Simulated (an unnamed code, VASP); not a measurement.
# WSe2 in VASP and in the unnamed code

INCAR

```
SYSTEM = WSe2
PREC = Accurate ; ENCUT = 400
EDIFF = 1E-6 ; ISMEAR = 0
SIGMA = 0.04 ; LREAL = .False.
LASPH = .True. ; NELM = 120
ALGO = Normal ; ISIF = 2
LWAVE = .False. ; LCHARG = .False.
LDIPOL = .True. ; IDIPOL = 3
DIPOL = 0.5 0.5 0.373 ; GGA = CA
NBANDS = 20 ; GGA_COMPAT = .False.
NELMDL = -8
```

KPOINTS

```
regular mesh
0
Gamma
  12 12 1
  0 0 0
```

The input POSCAR:

```
WSe2
1.0
    3.2142828270      0.0000000000      0.0000000000
   -1.6071414135      2.7836505831      0.0000000000
    0.0000000000      0.0000000000     24.5600000000
Se W
2 1
Direct
    0.6666666667      0.3333333333      0.3045734753
    0.6666666667      0.3333333333      0.4412546463
    0.3333333333      0.6666666667      0.3729111300
```

Input for the unnamed code:

```yaml
crystal:
  lattice:
    - [3.214282827, 0.0, 0.0]
    - [-1.6071414135, 2.7836505831, 0.0]
    - [0.0, 0.0, 24.56]
  atoms:
    - { symbol: Se, position: [0.6666666667, 0.3333333333, 0.3045734753] }
    - { symbol: W, position: [0.3333333333, 0.6666666667, 0.37291113] }
    - { symbol: Se, position: [0.6666666667, 0.3333333333, 0.4412546463] }
basis:
  ecutwfc: 420
kpoints:
  mp_grid: { grid: [12, 12, 1] }
hamiltonian:
  xc: lda
  pseudopotentials: { kind: paw, paw: { folder: soft_1 } }
scf:
  occupations: { method: gaussian, width: 0.04 }
  n_extra_bands: 7
  max_iter: 160
output:
  forces: true
  eigenvalues: true
  write_density: true
  write_potential: true
  elf: true
  volumetric_format: npy
efield:
  axis: 3
  dipole_correction: true
```

Alike in both runs: task single point; functional LDA; k mesh 12 × 12 × 1; occupations gaussian, width 0.04 eV; no spin polarisation.

```csv
,VASP,unnamed code
version,VASP 6.6.1,unnamed code
potentials or method,"VASP PAW LDA potentials, release 64 (Se, W_sv), cutoff 400 eV","scalar-relativistic, plane waves, PAW"
valence electrons in the cell,26,46
```

```csv
,VASP,unnamed code,unnamed code less VASP
gap on the k mesh at the Fermi level (eV),1.63,1.63,-0.006
least direct gap on the mesh (eV),1.90,1.90,-0.002
rms of the force components (eV/Å),0.045,0.006,-0.0393
```

The unnamed code warns that its potentials were made for another functional, while VASP's fit it. LDA's correlation is that of Perdew and Zunger in VASP and of Perdew and Wang (1992) in the unnamed code. VASP's potentials hold 26 valence electrons a cell and the unnamed code's 46, so a difference there can come from the potentials and not from the codes. The unnamed code's warnings: xc potential rough in thin density.

Neither program's run includes spin-orbit coupling.

How long it took:

|  | VASP | unnamed code |
| --- | --- | --- |
| wall time | not given | 14 s |
| run on | 1 core | 2 threads |
| processor | AMD EPYC 7R43 (Zen 3) | Arm Neoverse N1 |
| launch command | `mpirun -np 1 vasp_std > vasp.out` | `dft run input.yaml --threads 2 --pin off --max-ram 5120MiB --backend cpu --events-out ev --progress --plain --runs-dir out` |

Each run was timed once on a shared host, so it is rough. A time includes anything else that the run computed. The unnamed code was a development build. These times show the scale of the cost.
